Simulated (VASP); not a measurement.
# FePb2O4 (I4/mmm) in VASP: a series of runs

Aim: see how the results for FePb2O4 move with the level of theory and the settings. Levels: PBE, PBE+U. Tasks: single point.

Program: VASP 6.6.1. These are calculated values, not measurements. Logs are shortened: lines on timing, memory, paths and dates and some standing lists are left out, and cuts for length are marked.

## 1. The cell of the first run

Symmetry: I4/mmm, No. 139, tetragonal system. Conventional cell: a = 3.901 Å, b = 3.901 Å, c = 12.785 Å, α = 90.00°, β = 90.00°, γ = 90.00°. Fe (site symmetry 4/mmm) has 6 O at 1.89 to 1.95 Å within 2.5 Å. Within 3.7 Å of Pb (site symmetry 4mm) lie 9 O at 2.66 to 2.76 Å and 4 Fe at 3.30 Å and 1 Pb at 3.63 Å. Within 2.8 Å of O (site symmetry mmm) lie 2 Fe at 1.95 Å and 4 Pb at 2.66 Å and 8 O at 2.72 to 2.76 Å. Within 2.5 Å of O (site symmetry 4mm) lie 1 Fe at 1.89 Å.

## 2. Single point, PBE, collinear spin, ferromagnetic start

Input file POSCAR:

```
FePb2O4
1.0
   -1.9504750774      1.9504750774      6.3926631727
    1.9504750774     -1.9504750774      6.3926631727
    1.9504750774      1.9504750774     -6.3926631727
Fe Pb O
1 2 4
Direct
    0.0000000000      0.0000000000      0.0000000000
    0.3582246751      0.3582246751      0.0000000000
    0.6417753249      0.6417753249      0.0000000000
    0.5000000000      0.0000000000      0.5000000000
    0.0000000000      0.5000000000      0.5000000000
    0.8521833768      0.8521833768      0.0000000000
    0.1478166232      0.1478166232      0.0000000000
```

Input file INCAR.step1:

```
SYSTEM = FePb2O4
  ALGO = Normal
  EDIFF = 1E-7
  ENCUT = 520
  GGA = PE
  ISIF = 2
  ISMEAR = 0
  ISPIN = 2
  KPAR = 4
  LASPH = .TRUE.
  LCHARG = .TRUE.
  LMAXMIX = 4
  LREAL = .FALSE.
  LWAVE = .FALSE.
  MAGMOM = 2.9 0 0 0 0 0 0
  NBANDS = 43
  NELM = 150
  PREC = Accurate
  SIGMA = 0.1
```

Input file KPOINTS.step1:

```
k-points
0
G
  12 12 12
  0 0 0
```

Input file INCAR.step2:

```
SYSTEM = FePb2O4
  ALGO = Normal
  EDIFF = 1E-7
  ENCUT = 520
  GGA = PE
  ICHARG = 11
  ISIF = 2
  ISMEAR = -5
  ISPIN = 2
  KPAR = 4
  LASPH = .TRUE.
  LCHARG = .FALSE.
  LMAXMIX = 4
  LORBIT = 11
  LREAL = .FALSE.
  LWAVE = .FALSE.
  MAGMOM = 2.9 0 0 0 0 0 0
  NEDOS = 2001
  NELM = 150
  PREC = Accurate
  SIGMA = 0.1
```

Input file KPOINTS.step2:

```
k-points
0
G
  18 18 18
  0 0 0
```

Potentials or basis: VASP PAW PBE potentials, release 64 (Fe, Pb_d, O).

Command:

```
cat potpaw_PBE.64/Fe/POTCAR potpaw_PBE.64/Pb_d/POTCAR potpaw_PBE.64/O/POTCAR > POTCAR
cp INCAR.step1 INCAR
cp KPOINTS.step1 KPOINTS
mpirun -np 4 vasp_std > vasp.out
cp INCAR.step2 INCAR
cp KPOINTS.step2 KPOINTS
mpirun -np 4 vasp_std > vasp.out
```

OUTCAR:

```text
SYSTEM = FePb2O4
   EDIFF = 1E-7
   ENCUT = 520
   GGA = PE
   ICHARG = 11
   ISIF = 2
   ISMEAR = -5
   ISPIN = 2
   LASPH = .TRUE.
   LORBIT = 11
   LREAL = .FALSE.
   NELM = 150
   PREC = Accurate

 ion  position               nearest neighbor table
   1  0.000  0.000  0.000-   6 1.89   7 1.89   4 1.95   5 1.95   5 1.95   4 1.95   3 3.30   2 3.30
                             3 3.30   2 3.30   3 3.30   2 3.30   3 3.30   2 3.30
   2  0.358  0.358  0.000-   5 2.66   4 2.66   4 2.66   5 2.66   7 2.69   6 2.76   6 2.76   6 2.76
                             6 2.76   1 3.30   1 3.30   1 3.30   1 3.30   3 3.63   3 3.91   3 3.91
   3  0.642  0.642  0.000-   4 2.66   5 2.66   4 2.66   5 2.66   6 2.69   7 2.76   7 2.76   7 2.76
                             7 2.76   1 3.30   1 3.30   1 3.30   1 3.30   2 3.63   2 3.91   2 3.91
   4  0.500  0.000  0.500-   1 1.95   1 1.95   2 2.66   3 2.66   2 2.66   3 2.66
   5  0.000  0.500  0.500-   1 1.95   1 1.95   2 2.66   3 2.66   3 2.66   2 2.66
   6  0.852  0.852  0.000-   1 1.89   3 2.69   2 2.76   2 2.76   2 2.76   2 2.76
   7  0.148  0.148  0.000-   1 1.89   2 2.69   3 2.76   3 2.76   3 2.76   3 2.76

  LATTYP: Found a body centered tetragonal cell.
 ALAT       =     3.9009501548
 C/A-ratio  =     3.2774903134

  Lattice vectors:

 A1 = (  -1.9504750774,   1.9504750774,   6.3926631727)
 A2 = (   1.9504750774,  -1.9504750774,   6.3926631727)
 A3 = (   1.9504750774,   1.9504750774,  -6.3926631727)

Analysis of symmetry for initial positions (statically):
=====================================================================
 Subroutine PRICEL returns:
 Original cell was already a primitive cell.

 Routine SETGRP: Setting up the symmetry group for a
 body centered tetragonal supercell.

 Subroutine GETGRP returns: Found 16 space group operations
 (whereof 16 operations were pure point group operations)
 out of a pool of 16 trial point group operations.

The static configuration has the point symmetry D_4h.

Analysis of symmetry for dynamics (positions and initial velocities):
=====================================================================
 Subroutine PRICEL returns:
 Original cell was already a primitive cell.

 Routine SETGRP: Setting up the symmetry group for a
 body centered tetragonal supercell.

 Subroutine GETGRP returns: Found 16 space group operations
 (whereof 16 operations were pure point group operations)
 out of a pool of 16 trial point group operations.

The dynamic configuration has the point symmetry D_4h.

Analysis of structural, dynamic, and magnetic symmetry:
=====================================================================
 Subroutine PRICEL returns:
 Original cell was already a primitive cell.

 Routine SETGRP: Setting up the symmetry group for a
 body centered tetragonal supercell.

[... 160 lines left out ...]
  free energy    TOTEN  =       -42.87795874 eV

  energy without entropy =      -42.87795874  energy(sigma->0) =      -42.87795874

 E-fermi :   6.1367     XC(G=0): -11.0734

 val. band max:        6.1306383580   @ k =  -0.3889   0.3889   0.3333
 cond. band min:       6.1259605625   @ k =  -0.1667  -0.1667   0.0556
 fundamental gap:     -0.0046777955
 Fermi energy:         6.1366638371

 spin component 1

 k-point     1 :       0.0000    0.0000    0.0000
  band No.  band energies     occupation
      1     -13.1587      1.00000
      2     -11.8156      1.00000
      3     -11.5960      1.00000
      4     -11.3966      1.00000
      5     -10.4553      1.00000
      6     -10.3725      1.00000
[... 949 lines left out ...]
     36      10.8532      0.00000
     37      11.0696      0.00000

 [... further k-points ...]

 spin component 2

 k-point     1 :       0.0000    0.0000    0.0000
  band No.  band energies     occupation
      1     -12.9834      1.00000
      2     -11.6288      1.00000
      3     -11.4570      1.00000
      4     -11.2119      1.00000
      5     -10.4454      1.00000
      6     -10.3653      1.00000
[... 949 lines left out ...]
     36      10.9227      0.00000
     37      11.1533      0.00000

 [... further k-points ...]

------------------------ aborting loop because EDIFF is reached ----------------------------------------

  FORCE on cell =-STRESS in cart. coord.  units (eV):
  Direction    XX          YY          ZZ          XY          YZ          ZX
  --------------------------------------------------------------------------------------
  -------------------------------------------------------------------------------------
  Total        0.0738329      0.0738329      0.1907502      0.0000000     -0.0000000      0.0000000
  in kB        1.2160121      1.2160121      3.1416145      0.0000000     -0.0000000      0.0000000
  external PRESSURE =       1.8578795 kB  Pullay stress =       0.0000000 kB

 VOLUME and BASIS-vectors are now :
 -----------------------------------------------------------------------------
  energy-cutoff  :      520.00
  volume of cell :       97.28
      direct lattice vectors                 reciprocal lattice vectors
    -1.950475077  1.950475077  6.392663173     0.000000000  0.256347803  0.078214664
     1.950475077 -1.950475077  6.392663173     0.256347803  0.000000000  0.078214664
     1.950475077  1.950475077 -6.392663173     0.256347803  0.256347803  0.000000000

 POSITION                                       TOTAL-FORCE (eV/Angst)
 -----------------------------------------------------------------------------------
      0.00000      0.00000      0.00000         0.000000      0.000000     -0.000000
      0.00000      0.00000      4.58002        -0.000000     -0.000000      0.019769
      0.00000      0.00000      8.20531        -0.000000     -0.000000     -0.019769
      0.00000      1.95048      0.00000         0.000000      0.000000     -0.000000
      1.95048      0.00000      0.00000         0.000000      0.000000     -0.000000
      0.00000      0.00000     10.89544         0.000000      0.000000     -0.111660
      0.00000      0.00000      1.88988        -0.000000     -0.000000      0.111660
 -----------------------------------------------------------------------------------
    total drift:                                0.000000      0.000000     -0.000000

  FREE ENERGIE OF THE ION-ELECTRON SYSTEM (eV)
  ---------------------------------------------------
  free  energy   TOTEN  =       -42.8779587423 eV

  energy  without entropy=      -42.8779587423  energy(sigma->0) =      -42.87795874

 total charge

# of ion       s       p       d       tot
------------------------------------------
    1        0.426   0.683   6.022   7.131
    2        1.507   0.383   9.862  11.751
    3        1.507   0.383   9.862  11.751
    4        1.578   3.393   0.000   4.971
    5        1.578   3.393   0.000   4.971
    6        1.581   3.337   0.000   4.917
    7        1.581   3.337   0.000   4.917
--------------------------------------------------
tot          9.758  14.907  25.745  50.410

 magnetization (x)

# of ion       s       p       d       tot
------------------------------------------
    1        0.020   0.020   2.770   2.811
    2        0.007   0.013   0.001   0.021
    3        0.007   0.013   0.001   0.021
    4        0.011   0.075   0.000   0.086
    5        0.011   0.075   0.000   0.086
    6        0.003   0.094   0.000   0.097
    7        0.003   0.094   0.000   0.097
--------------------------------------------------
tot          0.062   0.383   2.773   3.217
```

OSZICAR.step1:

```text
N       E                     dE             d eps       ncg     rms          rms(c)
DAV:   1     0.781300372924E+03    0.78130E+03   -0.28143E+04 28311   0.170E+03
DAV:   2     0.712830241366E+02   -0.71002E+03   -0.65689E+03 29567   0.473E+02
DAV:   3    -0.489518880455E+02   -0.12023E+03   -0.11292E+03 34189   0.210E+02
[... 14 lines left out ...]
DAV:  18    -0.428833733050E+02    0.17718E-04   -0.58198E-05 44396   0.112E-01    0.659E-02
DAV:  19    -0.428833740520E+02   -0.74705E-06   -0.17377E-05 33847   0.234E-02    0.389E-02
DAV:  20    -0.428833725747E+02    0.14773E-05   -0.32447E-06 42661   0.165E-02    0.174E-02
DAV:  21    -0.428833727252E+02   -0.15056E-06   -0.12634E-06 37862   0.666E-03    0.665E-03
DAV:  22    -0.428833728280E+02   -0.10277E-06   -0.10453E-07 19539   0.299E-03    0.401E-03
DAV:  23    -0.428833729019E+02   -0.73928E-07   -0.75536E-08 16428   0.201E-03
   1 F= -.42883373E+02 E0= -.42881060E+02  d E =-.462546E-02  mag=     3.4217
```

It took 33 min on 4 MPI ranks of Intel Xeon 6975P-C (Granite Rapids), shared host; peak memory 2.4 GiB.

What came out:

```
Net moment                                            : 3.42 μB per cell
Site moments                                          : Fe +2.81; Pb +0.02; O +0.09, +0.10 (each value once) μB
Valence electrons inside the program's atomic spheres : Fe 7.13; Pb 11.75; O 4.97, 4.92 (each value once)
```

Levels at points of the mesh, in eV from the Fermi level:
Spin up:
```
           k point  band 30  band 31  band 32  band 33  band 34  band 35
(0.00, 0.00, 0.00)    -2.10    -2.10    -1.86    -0.90     2.36     5.40
(0.50, 0.00, 0.00)    -1.47    -0.82    -0.67     1.08     2.00     2.64
(0.50, 0.50, 0.00)    -1.58    -1.49     1.38     1.98     3.56     3.98
(0.50, 0.50, 0.50)    -1.77    -1.77    -0.68    -0.27     3.36     4.56
```
Spin down:
```tsv
k point	band 26	band 27	band 28	band 29	band 30	band 31
(0.00, 0.00, 0.00)	-1.93	-1.93	-1.71	-0.94	0.13	0.13
(0.50, 0.00, 0.00)	-1.75	-1.19	-0.61	0.29	0.42	0.79
(0.50, 0.50, 0.00)	-1.65	-1.32	-1.27	0.33	0.51	0.54
(0.50, 0.50, 0.50)	-2.20	-2.20	-0.94	-0.56	0.30	0.30
```

Caveat: spin-orbit coupling is left out, which moves the levels of the heavy elements; a cell with one magnetic atom can't hold antiferromagnetic order, which such compounds often take; semilocal functionals often make such compounds metallic where correlation or magnetic order opens a gap, which also shifts bond lengths.

## 3. Single point, PBE+U, collinear spin, ferromagnetic start

POSCAR is that of step 2.

Input file INCAR.step1:

```
PREC = Accurate
ENCUT = 520
EDIFF = 1E-7
ISMEAR = 0
SIGMA = 0.1
LREAL = False
LASPH = True
NELM = 150
ALGO = Normal
ISIF = 2
LWAVE = False
LCHARG = True
ISPIN = 2
MAGMOM = 4 0 0 0 0 0 0
LMAXMIX = 4
LDAU = True
LDAUTYPE = 2
LDAUL = 2 -1 -1
LDAUU = 5.3 0 0
LDAUJ = 0 0 0
LDAUPRINT = 1
GGA = PE
NBANDS = 43
KPAR = 4
```

Input file KPOINTS.step1:

```
Automatic mesh
0
Gamma
  12 12 12
```

Input file INCAR.step2:

```
PREC = Accurate
ENCUT = 520
EDIFF = 1E-7
ISMEAR = -5
SIGMA = 0.1
LREAL = False
LASPH = True
NELM = 150
ALGO = Normal
ISIF = 2
LWAVE = False
LCHARG = False
ISPIN = 2
MAGMOM = 4 0 0 0 0 0 0
LORBIT = 11
LMAXMIX = 4
LDAU = True
LDAUTYPE = 2
LDAUL = 2 -1 -1
LDAUU = 5.3 0 0
LDAUJ = 0 0 0
LDAUPRINT = 1
GGA = PE
NBANDS = 43
NEDOS = 1001
ICHARG = 11
KPAR = 4
```

Input file KPOINTS.step2:

```
Automatic mesh
0
Gamma
  18 18 18
```

Potentials or basis: VASP PAW PBE potentials, release 64 (Fe, Pb_d, O).

Command:

```
cat potpaw_PBE.64/Fe/POTCAR potpaw_PBE.64/Pb_d/POTCAR potpaw_PBE.64/O/POTCAR > POTCAR
cp INCAR.step1 INCAR
cp KPOINTS.step1 KPOINTS
mpirun -np 4 vasp_std > vasp.out
cp INCAR.step2 INCAR
cp KPOINTS.step2 KPOINTS
mpirun -np 4 vasp_std > vasp.out
```

Run time: 31 min. Hardware: 4 MPI ranks of Intel Xeon 6975P-C (Granite Rapids), shared host; peak memory 2.6 GiB.

The run converged. Its results:

| Item | Value |
| --- | --- |
| Net moment | 4.00 μB per cell |
| Site moments | Fe +3.94; Pb -0.00; O +0.04, -0.03 (each value once) μB |
| Valence electrons inside the program's atomic spheres | Fe 7.07; Pb 11.75; O 5.00, 4.92 (each value once) |

Levels at points of the mesh, in eV from the Fermi level:
Spin up:
```
           k point  band 30  band 31  band 32  band 33  band 34  band 35
(0.00, 0.00, 0.00)    -1.64    -1.42    -1.42    -1.17     2.84     6.07
(0.50, 0.00, 0.00)    -1.24    -0.33    -0.11     0.58     2.37     3.31
(0.50, 0.50, 0.00)    -0.89    -0.78     0.68     0.75     4.26     4.63
(0.50, 0.50, 0.50)    -1.69    -1.69    -0.99     0.03     3.94     5.20
```
Spin down:
| k point | band 24 | band 25 | band 26 | band 27 | band 28 | band 29 | band 30 | band 31 | band 32 | band 33 |
| --- | --- | --- | --- | --- | --- | --- | --- | --- | --- | --- |
| (0.00, 0.00, 0.00) | -1.69 | -1.69 | -1.37 | -1.37 | -1.14 | 1.31 | 1.35 | 1.49 | 2.01 | 2.01 |
| (0.50, 0.00, 0.00) | -1.93 | -1.76 | -1.19 | -0.53 | -0.06 | 1.79 | 2.08 | 2.18 | 2.47 | 2.75 |
| (0.50, 0.50, 0.00) | -2.39 | -2.33 | -1.03 | -0.76 | -0.71 | 2.18 | 2.46 | 2.63 | 3.52 | 4.31 |
| (0.50, 0.50, 0.50) | -1.71 | -1.71 | -1.65 | -1.65 | -0.03 | 1.35 | 1.49 | 2.12 | 2.12 | 2.13 |

Eigenvalues of the final occupation matrices:
```
    site  spin  trace               eigenvalues
site 1 d     1   4.91  0.91 0.99 1.00 1.00 1.01
site 1 d     2   1.03  0.09 0.13 0.13 0.28 0.41
```

Caveat: spin-orbit coupling is left out, which moves the levels of the heavy elements; a cell with one magnetic atom can't hold antiferromagnetic order, which such compounds often take. The state reached can hang on the start; a lower one may exist.
